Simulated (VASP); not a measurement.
A run of VASP 6.6.1 is set up as follows.

File INCAR:

```
SYSTEM = Pt
PREC = Accurate
ENCUT = 520
EDIFF = 1E-7
ISMEAR = 0
SIGMA = 0.1
LREAL = .FALSE.
LASPH = .TRUE.
NELM = 60
ALGO = Normal
ISIF = 2
LWAVE = .FALSE.
LCHARG = .FALSE.
GGA = PS
NBANDS = 28
```

Contents of KPOINTS:

```
Automatic mesh
0
G
  6 6 2
  0 0 0
```

The input POSCAR:

```
Pt
1.0
    3.0691535342      0.0000000000      0.0000000000
   -1.5345767671      2.6579649287      0.0000000000
    0.0000000000      0.0000000000      8.3590766987
Pt
4
Direct
    0.0000000000      0.0000000000      0.2500000000
    0.0000000000      0.0000000000      0.7500000000
    0.3333333333      0.6666666667      0.7500000000
    0.6666666667      0.3333333333      0.2500000000
```

Potentials or basis: VASP PAW PBE potentials, release 64 (Pt).

Command:

```sh
$ cat potpaw_PBE.64/Pt/POTCAR > POTCAR
$ mpirun -np 1 vasp_std > vasp.out
```

Task: Predict the band gap on the k mesh.

Result: Zero (bands 20 and 21 overlap by 4.66 eV).

Task: Predict the pressure.

Result: 353.1 GPa.

Stress tensor (GPa, compression positive):
```
530.37   0.00   0.00
  0.00 530.37   0.00
  0.00   0.00  -1.46
```

Caveat: the k points lie up to 0.39 Å⁻¹ apart, too coarse for converged energies and pressures of a metal; atoms lie so close that the PAW spheres overlap strongly, which falsifies energies and pressures; the PAW data sets were made with another functional, which shifts forces and pressure a little; spin-orbit coupling is left out, which moves the levels of the heavy elements.

The PBEsol single point behind this (4 atoms in its input) took 13 s of wall time on one MPI rank of Intel Xeon Platinum 8559C (Emerald Rapids). The host was shared, so the time is rough.
